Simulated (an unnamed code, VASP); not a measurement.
**Al3Ni5: VASP beside the unnamed code**

```xyz
8
Lattice="3.2911 -3.6961 0.0000 3.2911 3.6961 0.0000 0.0000 0.0000 3.7283" Properties=species:S:1:pos:R:3 pbc="T T T"
Al    3.2911    0.0000    0.0000
Al    3.2911   -2.0644    1.8642
Al    3.2911    2.0644    1.8642
Ni    0.0000    0.0000    0.0000
Ni    1.6456    1.8481    0.0000
Ni    1.6456   -1.8481    0.0000
Ni    1.8197    0.0000    1.8642
Ni    4.7625    0.0000    1.8642
```

Alike in both runs: functional r2SCAN; k mesh 8 × 8 × 10; occupations gaussian, width 0.1 eV; no spin polarisation.

The unnamed code relaxed the structure, and its values are those at the end. VASP's run is a single point on that final structure, the one shown.

|  | VASP | unnamed code |
| --- | --- | --- |
| version | VASP 6.6.1 | unnamed code |
| potentials or method | VASP PAW PBE potentials, release 64 (Al, Ni) | scalar-relativistic, plane waves, PAW |
| plane-wave cutoff (eV) | 520 | 500 |
| valence electrons in the cell | 59 | 99 |

|  | VASP | unnamed code | unnamed code less VASP |
| --- | --- | --- | --- |
| gap on the k mesh at the Fermi level (eV) | none | none | - |
| pressure (GPa) | 0.0 | 0.0 | 0.00 |

VASP's potentials were made for PBE, not for r2SCAN. A gap of «none» marks a metal or a gap that the smearing closes. The functional is the same, so the differences come from potentials, cutoffs and numerics. VASP's potentials hold 59 valence electrons a cell and the unnamed code's 99, so a difference there can come from the potentials and not from the codes.

Run times:

- unnamed code: 176 s of wall time on 2 threads of an Intel Xeon Platinum 8375C (Ice Lake), started by `dft run input.yaml --threads 2 --pin off --max-ram 5120MiB --backend cpu --events-out ev --progress --plain --runs-dir out`.

Each time is that of a single run on a host shared with other jobs, which can slow it. The unnamed code's time covers its whole relaxation, of 5 steps. The unnamed code was a development build.
